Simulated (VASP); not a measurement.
**AsIr: single point with r2SCAN**

AsIr:

```
Ir As
1.0
     0.00000    2.89967    2.89967
     2.89967    0.00000    2.89967
     2.89967    2.89967    0.00000
Ir As
1 1
Direct
  0.00000 0.00000 0.00000
  0.25000 0.25000 0.25000
```

| Property | Result |
| --- | --- |
| Program | VASP 6.6.1 |
| Task | single point |
| Functional | r2SCAN |
| Potentials or basis | VASP PAW PBE potentials, release 64 (Ir, As) |
| Cutoff | 550 eV |
| k mesh | 7 × 7 × 7 |
| Occupations | fermi-dirac, width 0.0153 eV |
| Spin | collinear spin |
| Starting moments | [4.0, 0.0] μB |

The pressure is -17.2 GPa. The band gap on the k mesh is zero (filled and empty bands overlap). The net moment is 0.00 μB per cell and the valence electrons inside the program's atomic spheres are Ir 8.07; As 2.70.

Levels at points of the mesh, in eV from the Fermi level:
Spin up:
```csv
k point,band 5,band 6,band 7,band 8,band 9,band 10
"(0.00, 0.00, 0.00)",-1.94,-1.94,2.61,4.37,4.37,4.37
```
Spin down:
| k point | band 3 | band 4 | band 5 | band 6 | band 7 | band 8 | band 9 | band 10 | band 11 | band 12 |
| --- | --- | --- | --- | --- | --- | --- | --- | --- | --- | --- |
| (0.00, 0.00, 0.00) | -4.29 | -4.29 | -1.94 | -1.94 | 2.61 | 4.37 | 4.37 | 4.37 | 7.46 | 7.46 |

It took 110 s on 1 thread of Intel Xeon 8481C, on a shared host, peak memory 0.23 GiB.

Caveat: the cell stands under tension; the PAW data sets were made with another functional, which shifts forces and pressure a little; spin-orbit coupling is left out, which moves the levels of the heavy elements.
